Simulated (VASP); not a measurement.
# MgCdC2N2 (C2/m) in VASP: single point with PBE

Aim: the single point of MgCdC2N2 with PBE.

All numbers are computed with VASP 6.6.1; they aren't measurements. Logs are shortened: lines on timing, memory, paths and dates and some standing lists are left out, and cuts for length are marked.

## 1. The cell of the first run

It takes space group C2/m (No. 12, monoclinic). Conventional cell: a = 11.015 Å, b = 5.962 Å, c = 3.499 Å, α = 90.00°, β = 106.53°, γ = 90.00°. Mg (site symmetry 2/m) has 2 N at 2.05 Å within 2.7 Å. Cd (site symmetry 2/m) has 2 C at 2.06 Å within 2.7 Å. C (site symmetry m) has 1 N at 1.17 Å within 1.6 Å. Within 1.6 Å of N (site symmetry m) lie 1 C at 1.17 Å.

## 2. Single point, PBE, collinear spin, ferromagnetic start

Input file INCAR:

```
SYSTEM = MgCdC2N2
ALGO = Normal
EDIFF = 1E-7
ENCUT = 520
GGA = PE
ISIF = 2
ISMEAR = 0
ISPIN = 2
LASPH = .TRUE.
LCHARG = .FALSE.
LORBIT = 11
LREAL = .FALSE.
LWAVE = .FALSE.
MAGMOM = 0 0 1 1 1 1
NBANDS = 29
NELM = 150
PREC = Accurate
SIGMA = 0.1
```

Input file KPOINTS:

```
k-points
0
G
  4 4 6
  0 0 0
```

Input file POSCAR:

```
MgCdC2N2
1.0
    5.5075019730     -2.9808134596      0.0000000000
    5.5075019730      2.9808134596      0.0000000000
   -0.9958365679      0.0000000000      3.3547092296
Mg Cd C N
1 1 2 2
Direct
    0.5000000000      0.5000000000      0.5000000000
    0.0000000000      0.0000000000      0.0000000000
    0.8048412211      0.8048412211      0.8039473246
    0.1951587789      0.1951587789      0.1960526754
    0.6938956629      0.6938956629      0.6942495639
    0.3061043371      0.3061043371      0.3057504361
```

Potentials or basis: VASP PAW PBE potentials, release 64 (Mg, Cd, C, N).

Run with:

```bash
> cat potpaw_PBE.64/Mg/POTCAR potpaw_PBE.64/Cd/POTCAR potpaw_PBE.64/C/POTCAR potpaw_PBE.64/N/POTCAR > POTCAR
> mpirun -np 1 vasp_std > vasp.out
```

OUTCAR:

```text
SYSTEM = MgCdC2N2
   EDIFF = 1E-7
   ENCUT = 520
   GGA = PE
   ISIF = 2
   ISMEAR = 0
   ISPIN = 2
   LASPH = .TRUE.
   LORBIT = 11
   LREAL = .FALSE.
   NELM = 150
   PREC = Accurate

 ion  position               nearest neighbor table
   1  0.500  0.500  0.500-   5 2.05   6 2.05   2 3.46   2 3.46   2 3.46   2 3.46
   2  0.000  0.000  0.000-   3 2.06   4 2.06   1 3.46   1 3.46   1 3.46   1 3.46
   3  0.805  0.805  0.804-   5 1.17   2 2.06
   4  0.195  0.195  0.196-   6 1.17   2 2.06
   5  0.694  0.694  0.694-   3 1.17   1 2.05
   6  0.306  0.306  0.306-   4 1.17   1 2.05

  LATTYP: Found a base centered monoclinic cell.
 ALAT       =    11.0150039460
 B/A-ratio  =     0.5412278514
 C/A-ratio  =     0.3176934744
 COS(beta)  =    -0.2845739346

  Lattice vectors:

 A1 = (   5.5075019730,  -2.9808134596,   0.0000000000)
 A2 = (   5.5075019730,   2.9808134596,   0.0000000000)
 A3 = (  -0.9958365679,   0.0000000000,   3.3547092296)

Analysis of symmetry for initial positions (statically):
=====================================================================
 Subroutine PRICEL returns:
 Original cell was already a primitive cell.

 Routine SETGRP: Setting up the symmetry group for a
 base centered monoclinic supercell.

 Subroutine GETGRP returns: Found  4 space group operations
 (whereof  4 operations were pure point group operations)
 out of a pool of  4 trial point group operations.

The static configuration has the point symmetry C_2h.

Analysis of symmetry for dynamics (positions and initial velocities):
=====================================================================
 Subroutine PRICEL returns:
 Original cell was already a primitive cell.

 Routine SETGRP: Setting up the symmetry group for a
 base centered monoclinic supercell.

 Subroutine GETGRP returns: Found  4 space group operations
 (whereof  4 operations were pure point group operations)
 out of a pool of  4 trial point group operations.

The dynamic configuration has the point symmetry C_2h.

Analysis of structural, dynamic, and magnetic symmetry:
=====================================================================
 Subroutine PRICEL returns:
 Original cell was already a primitive cell.

 Routine SETGRP: Setting up the symmetry group for a
 base centered monoclinic supercell.

 Subroutine GETGRP returns: Found  4 space group operations
 (whereof  4 operations were pure point group operations)
 out of a pool of  4 trial point group operations.

The overall configuration has the point symmetry C_2h.

 Subroutine INISYM returns: Found  4 space group operations
 (whereof  4 operations are pure point group operations),
 and found     1 'primitive' translations

----------------------------------------------------------------------------------------

                                     Primitive cell

  volume of cell :     110.1474

  direct lattice vectors                    reciprocal lattice vectors
     5.507501973 -2.980813460  0.000000000     0.090785260 -0.167739447  0.026949365
     5.507501973  2.980813460  0.000000000     0.090785260  0.167739447  0.026949365
    -0.995836568  0.000000000  3.354709230     0.000000000  0.000000000  0.298088428

  length of vectors
     6.262413821  6.262413821  3.499394874     0.192625942  0.192625942  0.298088428

  position of ions in fractional coordinates (direct lattice)
     0.500000000  0.500000000  0.500000000
     0.000000000  0.000000000  0.000000000
     0.804841221  0.804841221  0.803947325
     0.195158779  0.195158779  0.196052675
     0.693895663  0.693895663  0.694249564
     0.306104337  0.306104337  0.305750436

  ion indices of the primitive-cell ions
   primitive index   ion index
                 1           1
                 2           2
                 3           3
                 4           4
                 5           5
                 6           6

----------------------------------------------------------------------------------------

 KPOINTS: k-points

Automatic generation of k-mesh.
 Grid dimensions read from file:
 generate k-points for:    4    4    6

 Generating k-lattice:

  Cartesian coordinates                     Fractional coordinates (reciprocal lattice)
     0.022696315 -0.041934862  0.006737341     0.250000000 -0.000000000  0.000000000
     0.022696315  0.041934862  0.006737341    -0.000000000  0.250000000  0.000000000
     0.000000000  0.000000000  0.049681405     0.000000000  0.000000000  0.166666667

  Length of vectors
     0.048156486  0.048156486  0.049681405

  Shift w.r.t. Gamma in fractional coordinates (k-lattice)
     0.000000000  0.000000000  0.000000000

 Subroutine IBZKPT returns following result:
 ===========================================

 Found     34 irreducible k-points:

 Following reciprocal coordinates:
            Coordinates               Weight
  0.000000  0.000000  0.000000      1.000000
  0.250000 -0.000000 -0.000000      4.000000
  0.500000 -0.000000 -0.000000      2.000000
  0.250000  0.250000 -0.000000      2.000000
  0.500000  0.250000 -0.000000      4.000000
 -0.250000  0.250000  0.000000      2.000000
[... 16 lines left out ...]
  0.500000  0.250000  0.333333      4.000000
 -0.250000  0.250000  0.333333      4.000000
 [... further k-points ...]
   k-points           NKPTS =     34   k-points in BZ     NKDIM =     34   number of bands    NBANDS=     29
   number of dos      NEDOS =    301   number of ions     NIONS =      6
   total plane-waves  NPLWV =  64512
   dimension x,y,z NGX =    48 NGY =   48 NGZ =   28
   dimension x,y,z NGXF=    96 NGYF=   96 NGZF=   56
   ions per type =               1   1   2   2
   NGX,Y,Z   is equivalent  to a cutoff of  12.74, 12.74, 13.30 a.u.
   NGXF,Y,Z  is equivalent  to a cutoff of  25.48, 25.48, 26.60 a.u.
 SYSTEM =  MgCdC2N2
   PREC   = accura    normal or accurate (medium, high low for compatibility)
   ISTART =      0    job   : 0-new  1-cont  2-samecut
   ICHARG =      2    charge: 1-file 2-atom 10-const
   ISPIN  =      2    spin polarized calculation?
   LNONCOLLINEAR =      F non collinear calculations
   LSORBIT =      F    spin-orbit coupling
   LASPH  =      T    aspherical Exc in radial PAW
   ENCUT  =  520.0 eV  38.22 Ry    6.18 a.u.  11.64 11.64  6.51*2*pi/ulx,y,z
   NELM   =    150;   NELMIN=  2; NELMDL= -5     # of ELM steps
   EDIFF  = 0.1E-06   stopping-criterion for ELM
   LREAL  =      F    real-space projection
   EDIFFG = 0.1E-05   stopping-criterion for IOM
   NSW    =      0    number of steps for IOM
   IBRION =     -1    ionic relax: 0-MD 1-quasi-New 2-CG
   NFREE  =      0    steps in history (QN), initial steepest desc. (CG)
   ISIF   =      2    stress and relaxation
   ISYM   =      2    0-nonsym 1-usesym 2-fastsym
   POTIM  = 0.5000    time-step for ionic-motion
   TEBEG  =    0.0;   TEEND  =   0.0 temperature during run
   PSTRESS=    0.0 pullay stress
   NELECT =      32.0000    total number of electrons
   NUPDOWN=      -1.0000    fix difference up-down
   EMIN   =  10.00;   EMAX   =-10.00  energy-range for DOS
   EFERMI =   0.00;   METHOD = LEGACY
   ISMEAR =     0;   SIGMA  =   0.10  broadening in eV -4-tet -1-fermi 0-gaus
   EFERMI_NEDOS =   21; number of points for ismear=-14 and -15
   IALGO  =     38    algorithm
   IMIX   =      4    mixing-type and parameters
     AMIX     =   0.40;   BMIX     =  1.00
     AMIX_MAG =   1.60;   BMIX_MAG =  1.00
  volume/ion in A,a.u.               =      18.36       123.89
  Fermi-wavevector in a.u.,A,eV,Ry     =   1.084260  2.048954 15.995273  1.175619
  Thomas-Fermi vector in A             =   2.220346
   LORBIT       =     11    0 simple, 1 ext, 2 COOP (PROOUT), +10 PAW based schemes
   GGA     = PE    functional components
   LHFCALC =     F    Hartree Fock is set to
   AEXX    =    0.0000 exact exchange contribution
   IVDW    =     0    specifies the selected vdW correction
   LEPSILON=     F    determine dielectric tensor
   LRPA    =     F    only Hartree local field effects (RPA)
 spin polarized calculation
 Gauss-broadening in eV      SIGMA  =   0.10
  energy-cutoff  :      520.00
  volume of cell :      110.15
 maximum number of plane-waves:      2984
 NGX is ok and might be reduce to    48

 number of electron      31.9999995 magnetization      -0.0000442

 number of electron      31.9999995 magnetization       0.0000251

 Free energy of the ion-electron system (eV)
  ---------------------------------------------------
  ext. energy  EPLUGINS =         0.00000000
  ---------------------------------------------------
  free energy    TOTEN  =       -34.83220378 eV

  energy without entropy =      -34.82785045  energy(sigma->0) =      -34.83002711

 E-fermi :   1.3864     XC(G=0):  -8.5302

 val. band max:        1.2814918311   @ k =   0.2500   0.2500   0.1667
 cond. band min:       1.4070839731   @ k =  -0.2500   0.5000   0.3333
 fundamental gap:      0.1255921420
 Fermi energy:         1.3864421299

 spin component 1

 k-point     1 :       0.0000    0.0000    0.0000
  band No.  band energies     occupation
      1     -17.5128      1.00000
      2     -17.2800      1.00000
      3      -9.6696      1.00000
      4      -8.1276      1.00000
      5      -8.0911      1.00000
      6      -8.0085      1.00000
[... 20 lines left out ...]
     27      10.5949      0.00000
     28      11.0395      0.00000

 k-point     2 :       0.2500   -0.0000   -0.0000
  band No.  band energies     occupation
      1     -17.4791      1.00000
      2     -17.3144      1.00000
      3      -9.6821      1.00000
      4      -8.1194      1.00000
      5      -8.0871      1.00000
      6      -8.0069      1.00000
[... 674 lines left out ...]
 k-point    24 :      -0.2500    0.2500    0.3333
  band No.  band energies     occupation
      1     -17.3287      1.00000
      2     -17.3181      1.00000
      3      -9.6443      1.00000
      4      -8.1569      1.00000
      5      -8.0873      1.00000
      6      -7.9958      1.00000
[... 20 lines left out ...]
     27      10.3320      0.00000
     28      10.7012      0.00000

 [... further k-points ...]

 spin component 2

 k-point     1 :       0.0000    0.0000    0.0000
  band No.  band energies     occupation
      1     -17.5129      1.00000
      2     -17.2800      1.00000
      3      -9.6696      1.00000
      4      -8.1276      1.00000
      5      -8.0911      1.00000
      6      -8.0085      1.00000
[... 20 lines left out ...]
     27      10.5949      0.00000
     28      11.0395      0.00000

 k-point     2 :       0.2500   -0.0000   -0.0000
  band No.  band energies     occupation
      1     -17.4791      1.00000
      2     -17.3144      1.00000
      3      -9.6821      1.00000
      4      -8.1194      1.00000
      5      -8.0871      1.00000
      6      -8.0069      1.00000
[... 674 lines left out ...]
 k-point    24 :      -0.2500    0.2500    0.3333
  band No.  band energies     occupation
      1     -17.3287      1.00000
      2     -17.3181      1.00000
      3      -9.6443      1.00000
      4      -8.1569      1.00000
      5      -8.0873      1.00000
      6      -7.9958      1.00000
[... 20 lines left out ...]
     27      10.3320      0.00000
     28      10.7012      0.00000

 [... further k-points ...]

 [bands above 28 left out]

------------------------ aborting loop because EDIFF is reached ----------------------------------------

  FORCE on cell =-STRESS in cart. coord.  units (eV):
  Direction    XX          YY          ZZ          XY          YZ          ZX
  --------------------------------------------------------------------------------------
  -------------------------------------------------------------------------------------
  Total        1.1028624     -0.1059670      0.0375782      0.0000000      0.0000000      0.2660887
  in kB       16.0419660     -1.5413700      0.5466026      0.0000000      0.0000000      3.8704608
  external PRESSURE =       5.0157329 kB  Pullay stress =       0.0000000 kB

 VOLUME and BASIS-vectors are now :
 -----------------------------------------------------------------------------
  energy-cutoff  :      520.00
  volume of cell :      110.15
      direct lattice vectors                 reciprocal lattice vectors
     5.507501973 -2.980813460  0.000000000     0.090785260 -0.167739447  0.026949365
     5.507501973  2.980813460  0.000000000     0.090785260  0.167739447  0.026949365
    -0.995836568  0.000000000  3.354709230     0.000000000  0.000000000  0.298088428

 POSITION                                       TOTAL-FORCE (eV/Angst)
 -----------------------------------------------------------------------------------
      5.00958      0.00000      1.67735        -0.000000      0.000000      0.000000
      0.00000      0.00000      0.00000        -0.000000     -0.000000      0.000000
      8.06473      0.00000      2.69701         0.231178     -0.000000      0.090324
      1.95444      0.00000      0.65770        -0.231178     -0.000000     -0.090324
      6.95190      0.00000      2.32901        -0.398660     -0.000000     -0.153154
      3.06726      0.00000      1.02570         0.398660     -0.000000      0.153154
 -----------------------------------------------------------------------------------
    total drift:                               -0.000000     -0.000000      0.000000

  FREE ENERGIE OF THE ION-ELECTRON SYSTEM (eV)
  ---------------------------------------------------
  free  energy   TOTEN  =       -34.8322037763 eV

  energy  without entropy=      -34.8278504477  energy(sigma->0) =      -34.83002711

 total charge

# of ion       s       p       d       tot
------------------------------------------
    1        0.167   0.123   0.036   0.326
    2        0.498   0.437   9.452  10.387
    3        0.947   1.625   0.000   2.571
    4        0.947   1.625   0.000   2.571
    5        1.314   2.578   0.000   3.892
    6        1.314   2.578   0.000   3.892
--------------------------------------------------
tot          5.185   8.965   9.488  23.639

 magnetization (x)

# of ion       s       p       d       tot
------------------------------------------
    1        0.000  -0.000  -0.000   0.000
    2       -0.000  -0.000   0.000  -0.000
    3       -0.000  -0.000   0.000  -0.000
    4       -0.000  -0.000   0.000  -0.000
    5        0.000   0.000   0.000   0.000
    6        0.000   0.000   0.000   0.000
--------------------------------------------------
tot         -0.000   0.000   0.000   0.000
```

Run time: 5.9 min. Hardware: 1 thread of AMD EPYC (Zen 3), shared host; peak memory 0.37 GiB.

What came out:

```
Free energy                                           : -34.8322 eV
Pressure                                              : 0.5 GPa
Largest force                                         : 0.427 eV/Å
Band gap on the k mesh                                : zero (filled and empty bands overlap)
Net moment                                            : 0.00 μB per cell
Valence electrons inside the program's atomic spheres : Mg 0.33; Cd 10.39; C 2.57; N 3.89
```

Forces in eV/Å, atoms in the order of the input:
```
Mg   0.000  0.000  0.000
Cd   0.000  0.000  0.000
C    0.231  0.000  0.090
C   -0.231  0.000 -0.090
N   -0.399  0.000 -0.153
N    0.399  0.000  0.153
```

The gap in the log of VASP goes by the Fermi energy; the results here count the filled bands.